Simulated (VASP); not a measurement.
Input of a VASP 6.6.1 run:

INCAR

```
SYSTEM = Si2W
PREC = Accurate
ENCUT = 520
EDIFF = 1E-7
ISMEAR = 0
SIGMA = 0.15
LREAL = .FALSE.
LASPH = .TRUE.
NELM = 100
ALGO = Normal
ISIF = 2
LWAVE = .FALSE.
LCHARG = .FALSE.
GGA = PE
NBANDS = 18
```

Contents of KPOINTS:

```
regular mesh
0
G
  18 18 18
  0 0 0
```

File POSCAR:

```
Si2W
1.0
   -1.5501914337      1.5501914337      4.2675219978
    1.5501914337     -1.5501914337      4.2675219978
    1.5501914337      1.5501914337     -4.2675219978
Si W
2 1
Direct
    0.3557618575      0.3557618575      0.0000000000
    0.6442381425      0.6442381425      0.0000000000
    0.0000000000      0.0000000000      0.0000000000
```

Potentials or basis: VASP PAW PBE potentials, release 64 (Si, W_sv).

Run with:

```bash
$ cat potpaw_PBE.64/Si/POTCAR potpaw_PBE.64/W_sv/POTCAR > POTCAR
$ mpirun -np 1 vasp_std > vasp.out
```

(1) What does it give for the pressure?

(2) What does it give for the band gap on the k mesh?

(3) Estimate the largest force.

Answers

(1) 12.2 GPa.

(2) zero (bands 11 and 12 overlap by 0.98 eV).

(3) 2.790 eV/Å.

Caveat: the stress differs along the axes, from -7 to 22 GPa; spin-orbit coupling is left out, which moves the levels of the heavy elements; forces of over 1 eV/Å act on the atoms, so gaps and moduli don't describe the material at rest.

Cost: the PBE single point behind this (3 atoms in its input) took 8.5 min on one MPI rank of Intel Xeon Platinum 8259CL (Skylake/Cascade Lake). The host was shared with other jobs.
